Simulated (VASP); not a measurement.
Here is a VASP 6.6.1 calculation.

Contents of INCAR:

```
SYSTEM = Mg5Se2
PREC = Accurate
ENCUT = 600
EDIFF = 1E-6
ISMEAR = 0
SIGMA = 0.2
LREAL = .FALSE.
LASPH = .TRUE.
NELM = 120
ALGO = Normal
ISIF = 2
LWAVE = .FALSE.
LCHARG = .TRUE.
GGA = PE
LELF = .TRUE.
LVHAR = .TRUE.
NBANDS = 20
GGA_COMPAT = .FALSE.
```

KPOINTS

```
Automatic mesh
0
G
  4 4 3
  0 0 0
```

The input POSCAR:

```
Mg5Se2
1.0
    5.2025580568     -0.0000000030      0.0000000000
   -2.6012790258      4.5055474433      0.0000000000
    0.0000000000      0.0000000000      8.4057428257
Mg Se
5 2
Direct
    0.3333333333      0.6666666667      0.1776958904
    0.6666666667      0.3333333333      0.1776958904
    0.6666666667      0.3333333333      0.8223041096
    0.3333333333      0.6666666667      0.8223041096
    0.0000000000      0.0000000000      0.5000000000
    0.3333333333      0.6666666667      0.5000000000
    0.6666666667      0.3333333333      0.5000000000
```

Potentials or basis: VASP PAW PBE potentials, release 64 (Mg, Se).

Run with:

```console
$ cat potpaw_PBE.64/Mg/POTCAR potpaw_PBE.64/Se/POTCAR > POTCAR
$ mpirun -np 1 vasp_std > vasp.out
```

Problem. What does it give for the largest force?

Solution. 0.071 eV/Å.

Problem. Predict the band gap on the k mesh.

Solution. Zero (bands 11 and 12 overlap by 0.32 eV).

Forces on the atoms (eV/Å):
```
Mg   0.000  0.000 -0.071
Mg   0.000  0.000 -0.071
Mg   0.000  0.000  0.071
Mg   0.000  0.000  0.071
Mg   0.000  0.000  0.000
Se   0.000  0.000  0.000
Se   0.000  0.000  0.000
```

Caveat: semilocal functionals underestimate gaps, and a narrow one can read as zero.

Run time: the PBE single point behind this (7 atoms in its input) took 45 s on one MPI rank of Intel Xeon 8481C. The host was shared, so the time is rough.
